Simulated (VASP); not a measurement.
# Al in VASP: single point with PBE

Aim: the single point of Al with PBE.

All numbers are computed with VASP 6.6.1; they aren't measurements. Logs are shortened: lines on timing, memory, paths and dates and some standing lists are left out, and cuts for length are marked.

### 1 The cell of the first run

The cell holds a slab with vacuum, 16 atoms: a = 5.713 Å, b = 5.713 Å, c = 18.060 Å, α = 90.00°, β = 90.00°, γ = 90.00°.

### 2 Single point, PBE

INCAR reads:

```
SYSTEM = Al
PREC = Accurate
ENCUT = 400
EDIFF = 1E-6
ISMEAR = -1
SIGMA = 0.1
LREAL = .False.
LASPH = .True.
NELM = 120
ALGO = Normal
ISIF = 2
LWAVE = .False.
LCHARG = .False.
GGA = PE
NBANDS = 38
GGA_COMPAT = .False.
NELMDL = -8
```

KPOINTS reads:

```
Automatic mesh
0
Gamma
  3 3 1
  0 0 0
```

POSCAR reads:

```
Al
1.0
    5.7134227900      0.0000000000      0.0000000000
    0.0000000000      5.7134227900      0.0000000000
    0.0000000000      0.0000000000     18.0600000000
Al
16
Direct
    0.0000000000      0.0000000000      0.3322259136
    0.2500000000      0.2500000000      0.4440753045
    0.0000000000      0.0000000000      0.5559246955
    0.2500000000      0.2500000000      0.6677740864
    0.0000000000      0.5000000000      0.3322259136
    0.2500000000      0.7500000000      0.4440753045
    0.0000000000      0.5000000000      0.5559246955
    0.2500000000      0.7500000000      0.6677740864
    0.5000000000      0.0000000000      0.3322259136
    0.7500000000      0.2500000000      0.4440753045
    0.5000000000      0.0000000000      0.5559246955
    0.7500000000      0.2500000000      0.6677740864
    0.5000000000      0.5000000000      0.3322259136
    0.7500000000      0.7500000000      0.4440753045
    0.5000000000      0.5000000000      0.5559246955
    0.7500000000      0.7500000000      0.6677740864
```

Potentials or basis: VASP PAW PBE potentials, release 64 (Al).

On the command line:

```sh
cat potpaw_PBE.64/Al/POTCAR > POTCAR
mpirun -np 1 vasp_std > vasp.out
```

OUTCAR:

```text
SYSTEM = Al
   PREC = Accurate
   ENCUT = 400
   EDIFF = 1E-6
   ISMEAR = -1
   LREAL = .False.
   LASPH = .True.
   NELM = 120
   ISIF = 2
   GGA = PE
   NELMDL = -8

 ion  position               nearest neighbor table
   1  0.000  0.000  0.332-   5 2.86   9 2.86   5 2.86   9 2.86  10 2.86  14 2.86   6 2.86   2 2.86

   2  0.250  0.250  0.444-   6 2.86  10 2.86   6 2.86  10 2.86   5 2.86  13 2.86   1 2.86   9 2.86
                             3 2.86  15 2.86   7 2.86  11 2.86
   3  0.000  0.000  0.556-   7 2.86  11 2.86   7 2.86  11 2.86  12 2.86  16 2.86   8 2.86   4 2.86
                            14 2.86  10 2.86   2 2.86   6 2.86
   4  0.250  0.250  0.668-   8 2.86  12 2.86   8 2.86  12 2.86   7 2.86  15 2.86   3 2.86  11 2.86
[... 19 lines left out ...]
  14  0.750  0.750  0.444-   6 2.86  10 2.86  10 2.86   6 2.86   5 2.86  13 2.86   1 2.86   9 2.86
                             3 2.86  15 2.86   7 2.86  11 2.86
  15  0.500  0.500  0.556-   7 2.86  11 2.86  11 2.86   7 2.86  12 2.86  16 2.86   8 2.86   4 2.86
                            14 2.86  10 2.86   2 2.86   6 2.86
  16  0.750  0.750  0.668-   8 2.86  12 2.86  12 2.86   8 2.86   7 2.86  15 2.86   3 2.86  11 2.86

  LATTYP: Found a simple tetragonal cell.
 ALAT       =     5.7134227900
 C/A-ratio  =     3.1609773447

  Lattice vectors:

 A1 = (   5.7134227900,   0.0000000000,   0.0000000000)
 A2 = (   0.0000000000,   5.7134227900,   0.0000000000)
 A3 = (   0.0000000000,   0.0000000000,  18.0600000000)

Analysis of symmetry for initial positions (statically):
=====================================================================
 Subroutine PRICEL returns following result:

  LATTYP: Found a simple tetragonal cell.
 ALAT       =     2.8567113950
 C/A-ratio  =     6.3219546894

  Lattice vectors:

 A1 = (   2.8567113950,   0.0000000000,   0.0000000000)
 A2 = (   0.0000000000,   2.8567113950,   0.0000000000)
 A3 = (   0.0000000000,   0.0000000000,  18.0600000000)

   4 primitive cells build up your supercell.

 Routine SETGRP: Setting up the symmetry group for a
 simple tetragonal supercell.

 Subroutine GETGRP returns: Found 16 space group operations
 (whereof  8 operations were pure point group operations)
 out of a pool of 16 trial point group operations.

The static configuration has the point symmetry C_4v.
 The point group associated with its full space group is D_4h.

Analysis of symmetry for dynamics (positions and initial velocities):
=====================================================================
 Subroutine PRICEL returns following result:

  LATTYP: Found a simple tetragonal cell.
 ALAT       =     2.8567113950
 C/A-ratio  =     6.3219546894

  Lattice vectors:

 A1 = (   2.8567113950,   0.0000000000,   0.0000000000)
 A2 = (   0.0000000000,   2.8567113950,   0.0000000000)
 A3 = (   0.0000000000,   0.0000000000,  18.0600000000)

   4 primitive cells build up your supercell.

 Routine SETGRP: Setting up the symmetry group for a
 simple tetragonal supercell.

 Subroutine GETGRP returns: Found 16 space group operations
 (whereof  8 operations were pure point group operations)
 out of a pool of 16 trial point group operations.

The dynamic configuration has the point symmetry C_4v.
 The point group associated with its full space group is D_4h.

 Subroutine INISYM returns: Found 16 space group operations
 (whereof  8 operations are pure point group operations),
 and found     4 'primitive' translations

----------------------------------------------------------------------------------------

                                     Primitive cell

  volume of cell :     147.3840

  direct lattice vectors                    reciprocal lattice vectors
     2.856711395  0.000000000  0.000000000     0.350052862  0.000000000  0.000000000
     0.000000000  2.856711395  0.000000000     0.000000000  0.350052862  0.000000000
     0.000000000  0.000000000 18.060000000     0.000000000  0.000000000  0.055370986

  length of vectors
     2.856711395  2.856711395 18.060000000     0.350052862  0.350052862  0.055370986

  position of ions in fractional coordinates (direct lattice)
     0.000000000  0.000000000  0.332225914
     0.500000000  0.500000000  0.444075304
     0.000000000  0.000000000  0.555924696
     0.500000000  0.500000000  0.667774086

  ion indices of the primitive-cell ions
   primitive index   ion index
                 1           1
                 2           2
                 3           3
                 4           4

----------------------------------------------------------------------------------------

 KPOINTS: Automatic mesh

Automatic generation of k-mesh.
 Grid dimensions read from file:
 generate k-points for:    3    3    1

 Generating k-lattice:

  Cartesian coordinates                     Fractional coordinates (reciprocal lattice)
     0.058342144  0.000000000  0.000000000     0.333333333  0.000000000  0.000000000
     0.000000000  0.058342144  0.000000000     0.000000000  0.333333333  0.000000000
     0.000000000  0.000000000  0.055370986     0.000000000  0.000000000  1.000000000

  Length of vectors
     0.058342144  0.058342144  0.055370986

  Shift w.r.t. Gamma in fractional coordinates (k-lattice)
     0.000000000  0.000000000  0.000000000

 Subroutine IBZKPT returns following result:
 ===========================================

 Found      3 irreducible k-points:

 Following reciprocal coordinates:
            Coordinates               Weight
  0.000000  0.000000  0.000000      1.000000
  0.333333  0.000000  0.000000      4.000000
  0.333333  0.333333  0.000000      4.000000
   k-points           NKPTS =      3   k-points in BZ     NKDIM =      3   number of bands    NBANDS=     38
   number of dos      NEDOS =    301   number of ions     NIONS =     16
   total plane-waves  NPLWV = 192000
   dimension x,y,z NGX =    40 NGY =   40 NGZ =  120
   dimension x,y,z NGXF=    80 NGYF=   80 NGZF=  240
   ions per type =              16
   NGX,Y,Z   is equivalent  to a cutoff of  11.64, 11.64, 11.05 a.u.
   NGXF,Y,Z  is equivalent  to a cutoff of  23.28, 23.28, 22.09 a.u.
 SYSTEM =  Al
   PREC   = accura    normal or accurate (medium, high low for compatibility)
   ISTART =      0    job   : 0-new  1-cont  2-samecut
   ICHARG =      2    charge: 1-file 2-atom 10-const
   ISPIN  =      1    spin polarized calculation?
   LNONCOLLINEAR =      F non collinear calculations
   LSORBIT =      F    spin-orbit coupling
   LASPH  =      T    aspherical Exc in radial PAW
   ENCUT  =  400.0 eV  29.40 Ry    5.42 a.u.   9.32  9.32 29.45*2*pi/ulx,y,z
   NELM   =    120;   NELMIN=  2; NELMDL= -8     # of ELM steps
   EDIFF  = 0.1E-05   stopping-criterion for ELM
   LREAL  =      F    real-space projection
   EDIFFG = 0.1E-04   stopping-criterion for IOM
   NSW    =      0    number of steps for IOM
   IBRION =     -1    ionic relax: 0-MD 1-quasi-New 2-CG
   NFREE  =      0    steps in history (QN), initial steepest desc. (CG)
   ISIF   =      2    stress and relaxation
   ISYM   =      2    0-nonsym 1-usesym 2-fastsym
   POTIM  = 0.5000    time-step for ionic-motion
   TEBEG  =    0.0;   TEEND  =   0.0 temperature during run
   PSTRESS=    0.0 pullay stress
   NELECT =      48.0000    total number of electrons
   NUPDOWN=      -1.0000    fix difference up-down
   EMIN   =  10.00;   EMAX   =-10.00  energy-range for DOS
   EFERMI =   0.00;   METHOD = LEGACY
   ISMEAR =    -1;   SIGMA  =   0.10  broadening in eV -4-tet -1-fermi 0-gaus
   EFERMI_NEDOS =   21; number of points for ismear=-14 and -15
   IALGO  =     38    algorithm
   IMIX   =      4    mixing-type and parameters
     AMIX     =   0.40;   BMIX     =  1.00
     AMIX_MAG =   1.60;   BMIX_MAG =  1.00
  volume/ion in A,a.u.               =      36.85       248.65
  Fermi-wavevector in a.u.,A,eV,Ry     =   0.709553  1.340862  6.850071  0.503466
  Thomas-Fermi vector in A             =   1.796166
   LORBIT       =      0    0 simple, 1 ext, 2 COOP (PROOUT), +10 PAW based schemes
   GGA     = PE    functional components
   LHFCALC =     F    Hartree Fock is set to
   AEXX    =    0.0000 exact exchange contribution
   IVDW    =     0    specifies the selected vdW correction
   LEPSILON=     F    determine dielectric tensor
   LRPA    =     F    only Hartree local field effects (RPA)
 non-spin polarized calculation
  energy-cutoff  :      400.00
  volume of cell :      589.54
 maximum number of plane-waves:     10735
 NGX is ok and might be reduce to    40

 number of electron      48.0000000 magnetization

 Free energy of the ion-electron system (eV)
  ---------------------------------------------------
  ext. energy  EPLUGINS =         0.00000000
  ---------------------------------------------------
  free energy    TOTEN  =       -56.43744114 eV

  energy without entropy =      -56.21043251  energy(sigma->0) =      -56.32393682

 E-fermi :   1.3593     XC(G=0):  -5.6429

 val. band max:        1.3360408745   @ k =   0.0000   0.0000   0.0000
 cond. band min:       1.6368035512   @ k =   0.0000   0.0000   0.0000
 fundamental gap:      0.3007626766
 Fermi energy:         1.3593308009

 k-point     1 :       0.0000    0.0000    0.0000
  band No.  band energies     occupation
      1      -9.3532      2.00000
      2      -7.9394      2.00000
      3      -5.8247      2.00000
      4      -4.9033      2.00000
      5      -4.9033      2.00000
      6      -4.9033      2.00000
[... 28 lines left out ...]
     35       3.6627      0.00000
     36       3.6627      0.00000

 k-point     2 :       0.3333    0.0000    0.0000
  band No.  band energies     occupation
      1      -8.8516      2.00000
      2      -7.4416      2.00000
      3      -7.3574      2.00000
      4      -5.9592      2.00000
      5      -5.3324      2.00000
      6      -4.4195      2.00000
[... 28 lines left out ...]
     35       4.1185      0.00000
     36       4.1185      0.00000

 k-point     3 :       0.3333    0.3333    0.0000
  band No.  band energies     occupation
      1      -8.3517      2.00000
      2      -6.9456      2.00000
      3      -6.8629      2.00000
      4      -6.8629      2.00000
      5      -5.4684      2.00000
      6      -5.4684      2.00000
[... 28 lines left out ...]
     35       4.3124      0.00000
     36       4.6171      0.00000
 [bands above 36 left out]

------------------------ aborting loop because EDIFF is reached ----------------------------------------

  FORCE on cell =-STRESS in cart. coord.  units (eV):
  Direction    XX          YY          ZZ          XY          YZ          ZX
  --------------------------------------------------------------------------------------
  -------------------------------------------------------------------------------------
  Total       -4.7098989     -4.7098989     -0.5275550      0.0000000      0.0000000      0.0000000
  in kB      -12.8000509    -12.8000509     -1.4337316      0.0000000      0.0000000      0.0000000
  external PRESSURE =      -9.0112778 kB  Pullay stress =       0.0000000 kB

 VOLUME and BASIS-vectors are now :
 -----------------------------------------------------------------------------
  energy-cutoff  :      400.00
  volume of cell :      589.54
      direct lattice vectors                 reciprocal lattice vectors
     5.713422790  0.000000000  0.000000000     0.175026431  0.000000000  0.000000000
     0.000000000  5.713422790  0.000000000     0.000000000  0.175026431  0.000000000
     0.000000000  0.000000000 18.060000000     0.000000000  0.000000000  0.055370986

 POSITION                                       TOTAL-FORCE (eV/Angst)
 -----------------------------------------------------------------------------------
      0.00000      0.00000      6.00000        -0.000000     -0.000000      0.105253
      1.42836      1.42836      8.02000        -0.000000     -0.000000     -0.255475
      0.00000      0.00000     10.04000        -0.000000     -0.000000      0.255475
      1.42836      1.42836     12.06000        -0.000000     -0.000000     -0.105253
      0.00000      2.85671      6.00000        -0.000000     -0.000000      0.105253
      1.42836      4.28507      8.02000        -0.000000     -0.000000     -0.255475
[... 8 lines left out ...]
      2.85671      2.85671     10.04000         0.000000      0.000000      0.255475
      4.28507      4.28507     12.06000         0.000000     -0.000000     -0.105253
 -----------------------------------------------------------------------------------
    total drift:                                0.000000     -0.000000     -0.000000

  FREE ENERGIE OF THE ION-ELECTRON SYSTEM (eV)
  ---------------------------------------------------
  free  energy   TOTEN  =       -56.4374411412 eV

  energy  without entropy=      -56.2104325051  energy(sigma->0) =      -56.32393682
```

It took 2 min on 1 thread of Intel Xeon (Emerald Rapids), shared host; peak memory 0.46 GiB.

What came out:

```
Free energy            : -56.4374 eV
Largest force          : 0.255 eV/Å
Band gap on the k mesh : zero (filled and empty bands touch)
```

Forces on the atoms (eV/Å):
```
Al   0.000  0.000  0.105
Al   0.000  0.000 -0.255
Al   0.000  0.000  0.255
Al   0.000  0.000 -0.105
Al   0.000  0.000  0.105
Al   0.000  0.000 -0.255
Al   0.000  0.000  0.255
Al   0.000  0.000 -0.105
Al   0.000  0.000  0.105
Al   0.000  0.000 -0.255
Al   0.000  0.000  0.255
Al   0.000  0.000 -0.105
Al   0.000  0.000  0.105
Al   0.000  0.000 -0.255
Al   0.000  0.000  0.255
Al   0.000  0.000 -0.105
```

Levels at points of the mesh, in eV from the Fermi level:
```csv
k point,band 21,band 22,band 23,band 24,band 25,band 26,band 27,band 28
"(0.00, 0.00, 0.00)",-1.23,-1.19,-1.19,-0.02,-0.02,-0.02,-0.02,0.28
```

Caveat: the k points lie up to 0.37 Å⁻¹ apart; there is no dipole correction, which matters where the two faces differ.

The gap in the log of VASP goes by the Fermi energy; the results here count the filled bands.